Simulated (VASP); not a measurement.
# KCl (Fm-3m) in VASP: single point with r2SCAN

Aim: the single point of KCl with r2SCAN.

All numbers are computed with VASP 6.6.1; they aren't measurements. Logs are shortened: lines on timing, memory, paths and dates and some standing lists are left out, and cuts for length are marked.

### 1 The cell of the first run

It takes space group Fm-3m (No. 225, cubic). Conventional cell: a = 6.567 Å, b = 6.567 Å, c = 6.567 Å, α = 90.00°, β = 90.00°, γ = 90.00°. K (site symmetry m-3m) has 6 Cl at 3.28 Å within 4.3 Å. Within 4.3 Å of Cl (site symmetry m-3m) lie 6 K at 3.28 Å.

### 2 Single point, r2SCAN

POSCAR

```
KCl
1.0
    0.0000000000      3.2833940000      3.2833940000
    3.2833940000      0.0000000000      3.2833940000
    3.2833940000      3.2833940000      0.0000000000
K Cl
1 1
Direct
    0.0000000000      0.0000000000      0.0000000000
    0.5000000000      0.5000000000      0.5000000000
```

INCAR.step1

```
PREC     = Accurate       # precision mode
ENCUT    = 550            # plane-wave cutoff, eV
ISMEAR   = 1              # smearing method
SIGMA    = 0.0105         # smearing width, eV
LREAL    = F              # projectors in reciprocal space
LASPH    = T              # aspherical terms in the spheres
NELM     = 120            # most SCF steps
NBANDS   = 15             # bands
GGA      = PE             # functional
ALGO     = Normal         # electronic algorithm
EDIFF    = 1E-5           # SCF threshold, eV
LWAVE    = T              # write WAVECAR
LCHARG   = F              # write CHGCAR
GGA_COMPAT= F
```

INCAR.step2

```
PREC     = Accurate       # precision mode
ENCUT    = 550            # plane-wave cutoff, eV
EDIFF    = 1E-6           # SCF threshold, eV
ISMEAR   = 1              # smearing method
SIGMA    = 0.0105         # smearing width, eV
LREAL    = F              # projectors in reciprocal space
LASPH    = T              # aspherical terms in the spheres
NELM     = 120            # most SCF steps
ALGO     = Normal         # electronic algorithm
ISIF     = 2              # what is computed and relaxed
LWAVE    = F              # write WAVECAR
LCHARG   = T              # write CHGCAR
METAGGA  = R2SCAN         # meta-GGA
LMIXTAU  = T            
LELF     = T              # ELF
LVHAR    = T            
NBANDS   = 15             # bands
ISTART   = 1            
GGA_COMPAT= F
```

KPOINTS

```
regular mesh
0
Gamma
  7 7 7
```

Potentials or basis: VASP PAW PBE potentials, release 64 (K_sv, Cl).

Run with:

```sh
> cat potpaw_PBE.64/K_sv/POTCAR potpaw_PBE.64/Cl/POTCAR > POTCAR
> cp INCAR.step1 INCAR
> mpirun -np 1 vasp_std > vasp.out
> cp INCAR.step2 INCAR
> mpirun -np 1 vasp_std > vasp.out
```

OUTCAR:

```text
PREC = Accurate
   ENCUT = 550
   EDIFF = 1E-6
   ISMEAR = 1
   LREAL = F
   LASPH = T
   NELM = 120
   ISIF = 2
   METAGGA = R2SCAN
   ISTART = 1

 ion  position               nearest neighbor table
   1  0.000  0.000  0.000-
   2  0.500  0.500  0.500-

  LATTYP: Found a face centered cubic cell.
 ALAT       =     6.5667880000

  Lattice vectors:

 A1 = (   0.0000000000,   3.2833940000,   3.2833940000)
 A2 = (   3.2833940000,   0.0000000000,   3.2833940000)
 A3 = (   3.2833940000,   3.2833940000,   0.0000000000)

Analysis of symmetry for initial positions (statically):
=====================================================================
 Subroutine PRICEL returns:
 Original cell was already a primitive cell.

 Routine SETGRP: Setting up the symmetry group for a
 face centered cubic supercell.

 Subroutine GETGRP returns: Found 48 space group operations
 (whereof 48 operations were pure point group operations)
 out of a pool of 48 trial point group operations.

The static configuration has the point symmetry O_h .

Analysis of symmetry for dynamics (positions and initial velocities):
=====================================================================
 Subroutine PRICEL returns:
 Original cell was already a primitive cell.

 Routine SETGRP: Setting up the symmetry group for a
 face centered cubic supercell.

 Subroutine GETGRP returns: Found 48 space group operations
 (whereof 48 operations were pure point group operations)
 out of a pool of 48 trial point group operations.

The dynamic configuration has the point symmetry O_h .

 Subroutine INISYM returns: Found 48 space group operations
 (whereof 48 operations are pure point group operations),
 and found     1 'primitive' translations

----------------------------------------------------------------------------------------

                                     Primitive cell

  volume of cell :      70.7944

  direct lattice vectors                    reciprocal lattice vectors
     0.000000000  3.283394000  3.283394000    -0.152281450  0.152281450  0.152281450
     3.283394000  0.000000000  3.283394000     0.152281450 -0.152281450  0.152281450
     3.283394000  3.283394000  0.000000000     0.152281450  0.152281450 -0.152281450

  length of vectors
     4.643420325  4.643420325  4.643420325     0.263759209  0.263759209  0.263759209

  position of ions in fractional coordinates (direct lattice)
     0.000000000  0.000000000  0.000000000
     0.500000000  0.500000000  0.500000000

  ion indices of the primitive-cell ions
   primitive index   ion index
                 1           1
                 2           2

----------------------------------------------------------------------------------------

 KPOINTS: regular mesh

Automatic generation of k-mesh.
 Grid dimensions read from file:
 generate k-points for:    7    7    7

 Generating k-lattice:

  Cartesian coordinates                     Fractional coordinates (reciprocal lattice)
    -0.021754493  0.021754493  0.021754493     0.142857143  0.000000000  0.000000000
     0.021754493 -0.021754493  0.021754493     0.000000000  0.142857143  0.000000000
     0.021754493  0.021754493 -0.021754493     0.000000000  0.000000000  0.142857143

  Length of vectors
     0.037679887  0.037679887  0.037679887

  Shift w.r.t. Gamma in fractional coordinates (k-lattice)
     0.000000000  0.000000000  0.000000000

 Subroutine IBZKPT returns following result:
 ===========================================

 Found     20 irreducible k-points:

 Following reciprocal coordinates:
            Coordinates               Weight
  0.000000  0.000000  0.000000      1.000000
  0.142857  0.000000  0.000000      8.000000
  0.285714  0.000000  0.000000      8.000000
  0.428571  0.000000  0.000000      8.000000
  0.142857  0.142857  0.000000      6.000000
  0.285714  0.142857  0.000000     24.000000
[... 12 lines left out ...]
 -0.428571  0.428571  0.142857     24.000000
 -0.285714  0.428571  0.142857     24.000000
   k-points           NKPTS =     20   k-points in BZ     NKDIM =     20   number of bands    NBANDS=     15
   number of dos      NEDOS =    301   number of ions     NIONS =      2
   total plane-waves  NPLWV =  46656
   dimension x,y,z NGX =    36 NGY =   36 NGZ =   36
   dimension x,y,z NGXF=    72 NGYF=   72 NGZF=   72
   ions per type =               1   1
   NGX,Y,Z   is equivalent  to a cutoff of  12.89, 12.89, 12.89 a.u.
   NGXF,Y,Z  is equivalent  to a cutoff of  25.78, 25.78, 25.78 a.u.
 SYSTEM =  unknown system
   PREC   = accura    normal or accurate (medium, high low for compatibility)
   ISTART =      1    job   : 0-new  1-cont  2-samecut
   ICHARG =      0    charge: 1-file 2-atom 10-const
   ISPIN  =      1    spin polarized calculation?
   LNONCOLLINEAR =      F non collinear calculations
   LSORBIT =      F    spin-orbit coupling
   LASPH  =      T    aspherical Exc in radial PAW
   ENCUT  =  550.0 eV  40.42 Ry    6.36 a.u.   8.88  8.88  8.88*2*pi/ulx,y,z
   NELM   =    120;   NELMIN=  2; NELMDL=  0     # of ELM steps
   EDIFF  = 0.1E-05   stopping-criterion for ELM
   LREAL  =      F    real-space projection
   EDIFFG = 0.1E-04   stopping-criterion for IOM
   NSW    =      0    number of steps for IOM
   IBRION =     -1    ionic relax: 0-MD 1-quasi-New 2-CG
   NFREE  =      0    steps in history (QN), initial steepest desc. (CG)
   ISIF   =      2    stress and relaxation
   ISYM   =      2    0-nonsym 1-usesym 2-fastsym
   POTIM  = 0.5000    time-step for ionic-motion
   TEBEG  =    0.0;   TEEND  =   0.0 temperature during run
   PSTRESS=    0.0 pullay stress
   NELECT =      16.0000    total number of electrons
   NUPDOWN=      -1.0000    fix difference up-down
   EMIN   =  10.00;   EMAX   =-10.00  energy-range for DOS
   EFERMI =   0.00;   METHOD = LEGACY
   ISMEAR =     1;   SIGMA  =   0.01  broadening in eV -4-tet -1-fermi 0-gaus
   EFERMI_NEDOS =   21; number of points for ismear=-14 and -15
   IALGO  =     38    algorithm
   IMIX   =      4    mixing-type and parameters
     AMIX     =   0.40;   BMIX     =  1.00
     AMIX_MAG =   1.60;   BMIX_MAG =  1.00
  volume/ion in A,a.u.               =      35.40       238.87
  Fermi-wavevector in a.u.,A,eV,Ry     =   0.997199  1.884433 13.529712  0.994406
  Thomas-Fermi vector in A             =   2.129339
   LORBIT       =      0    0 simple, 1 ext, 2 COOP (PROOUT), +10 PAW based schemes
   METAGGA = R2SCAN    functional components
   LHFCALC =     F    Hartree Fock is set to
   AEXX    =    0.0000 exact exchange contribution
   IVDW    =     0    specifies the selected vdW correction
   LEPSILON=     F    determine dielectric tensor
   LRPA    =     F    only Hartree local field effects (RPA)
 non-spin polarized calculation
 Methfessel and Paxton  Order N= 1 SIGMA  =   0.01
  energy-cutoff  :      550.00
  volume of cell :       70.79
 maximum number of plane-waves:      2089
   NGX = 17   NGY = 17   NGZ = 17

 number of electron      16.0000002 magnetization

 Free energy of the ion-electron system (eV)
  ---------------------------------------------------
  ext. energy  EPLUGINS =         0.00000000
  ---------------------------------------------------
  free energy    TOTEN  =       -16.45462810 eV

  energy without entropy =      -16.45462810  energy(sigma->0) =      -16.45462810

 E-fermi :  -2.6123     XC(G=0):  -7.3925

 val. band max:       -2.7166323947   @ k =   0.0000   0.0000   0.0000
 cond. band min:       2.6945776751   @ k =   0.0000   0.0000   0.0000
 fundamental gap:      5.4112100699
 Fermi energy:        -2.6123301326

 k-point     1 :       0.0000    0.0000    0.0000
  band No.  band energies     occupation
      1     -31.3218      2.00000
      2     -15.2569      2.00000
      3     -14.0085      2.00000
      4     -14.0085      2.00000
      5     -14.0085      2.00000
      6      -2.7166      2.00000
      7      -2.7166      2.00000
      8      -2.7166      2.00000
      9       2.6946      0.00000
     10       6.2339      0.00000
     11       6.2339      0.00000
     12       6.2339      0.00000
     13       7.2039      0.00000
     14       7.2039      0.00000
     15      10.1585      0.00000

 k-point     2 :       0.1429    0.0000    0.0000
  band No.  band energies     occupation
      1     -31.3208      2.00000
      2     -15.2823      2.00000
      3     -14.0096      2.00000
      4     -14.0096      2.00000
      5     -13.9755      2.00000
      6      -2.9034      2.00000
      7      -2.7625      2.00000
      8      -2.7625      2.00000
      9       3.1191      0.00000
     10       6.0341      0.00000
     11       6.4672      0.00000
     12       6.4672      0.00000
     13       7.4338      0.00000
     14       7.4338      0.00000
     15      10.8769      0.00000

 k-point     3 :       0.2857    0.0000    0.0000
  band No.  band energies     occupation
      1     -31.3186      2.00000
      2     -15.3353      2.00000
      3     -14.0121      2.00000
      4     -14.0121      2.00000
      5     -13.9054      2.00000
      6      -3.2678      2.00000
      7      -2.8622      2.00000
      8      -2.8622      2.00000
      9       4.0982      0.00000
     10       5.8502      0.00000
     11       7.1184      0.00000
     12       7.1184      0.00000
     13       8.0495      0.00000
     14       8.0495      0.00000
     15      10.6350      0.00000

 k-point     4 :       0.4286    0.0000    0.0000
  band No.  band energies     occupation
      1     -31.3169      2.00000
      2     -15.3744      2.00000
      3     -14.0141      2.00000
      4     -14.0141      2.00000
      5     -13.8524      2.00000
      6      -3.5217      2.00000
      7      -2.9391      2.00000
      8      -2.9391      2.00000
      9       4.9234      0.00000
     10       5.9598      0.00000
     11       7.9741      0.00000
     12       7.9741      0.00000
     13       8.7821      0.00000
     14       8.7821      0.00000
     15       9.6717      0.00000
[... 235 lines left out ...]
 k-point    18 :      -0.4286    0.2857    0.1429
  band No.  band energies     occupation
      1     -31.3158      2.00000
      2     -15.3033      2.00000
      3     -14.0453      2.00000
      4     -14.0305      2.00000
      5     -13.9190      2.00000
      6      -3.3518      2.00000
      7      -3.0380      2.00000
      8      -2.9689      2.00000
      9       5.3622      0.00000
     10       5.6853      0.00000
     11       7.4805      0.00000
     12       7.9125      0.00000
     13       8.4956      0.00000
     14       9.0200      0.00000
     15       9.4538      0.00000

 k-point    19 :      -0.4286    0.4286    0.1429
  band No.  band energies     occupation
      1     -31.3153      2.00000
      2     -15.2397      2.00000
      3     -14.0653      2.00000
      4     -14.0485      2.00000
      5     -13.9776      2.00000
      6      -3.2646      2.00000
      7      -3.0001      2.00000
      8      -2.9901      2.00000
      9       4.9027      0.00000
     10       5.9399      0.00000
     11       7.0680      0.00000
     12       8.0865      0.00000
     13       8.5047      0.00000
     14       9.0886      0.00000
     15       9.4792      0.00000

 k-point    20 :      -0.2857    0.4286    0.1429
  band No.  band energies     occupation
      1     -31.3152      2.00000
      2     -15.2585      2.00000
      3     -14.0690      2.00000
      4     -14.0483      2.00000
      5     -13.9475      2.00000
      6      -3.1855      2.00000
      7      -3.1530      2.00000
      8      -3.0077      2.00000
      9       5.3781      0.00000
     10       5.9828      0.00000
     11       7.0876      0.00000
     12       7.5143      0.00000
     13       8.9875      0.00000
     14       9.1260      0.00000
     15       9.7988      0.00000

------------------------ aborting loop because EDIFF is reached ----------------------------------------

  FORCE on cell =-STRESS in cart. coord.  units (eV):
  Direction    XX          YY          ZZ          XY          YZ          ZX
  --------------------------------------------------------------------------------------
  -------------------------------------------------------------------------------------
  Total       -0.7987617     -0.7987617     -0.7987617      0.0000000      0.0000000      0.0000000
  in kB      -18.0771033    -18.0771033    -18.0771033      0.0000000      0.0000000      0.0000000
  external PRESSURE =     -18.0771033 kB  Pullay stress =       0.0000000 kB

 VOLUME and BASIS-vectors are now :
 -----------------------------------------------------------------------------
  energy-cutoff  :      550.00
  volume of cell :       70.79
      direct lattice vectors                 reciprocal lattice vectors
     0.000000000  3.283394000  3.283394000    -0.152281450  0.152281450  0.152281450
     3.283394000  0.000000000  3.283394000     0.152281450 -0.152281450  0.152281450
     3.283394000  3.283394000  0.000000000     0.152281450  0.152281450 -0.152281450

 POSITION                                       TOTAL-FORCE (eV/Angst)
 -----------------------------------------------------------------------------------
      0.00000      0.00000      0.00000         0.000000      0.000000     -0.000000
      3.28339      3.28339      3.28339        -0.000000     -0.000000      0.000000
 -----------------------------------------------------------------------------------
    total drift:                                0.000000      0.000000      0.000000

  FREE ENERGIE OF THE ION-ELECTRON SYSTEM (eV)
  ---------------------------------------------------
  free  energy   TOTEN  =       -16.4546281033 eV

  energy  without entropy=      -16.4546281033  energy(sigma->0) =      -16.45462810
```

Run time: 1.9 min. Hardware: 1 thread of Intel Xeon (Emerald Rapids), shared host; peak memory 0.22 GiB.

Results:

```yaml
Free_energy: -16.4546 eV
Pressure: -1.8 GPa
Band_gap_on_the_k_mesh: 5.41 eV
```

Caveat: the PAW data sets were made with another functional, which shifts forces and pressure a little; an odd mesh through Γ misses points on the zone boundary, where band edges can lie.
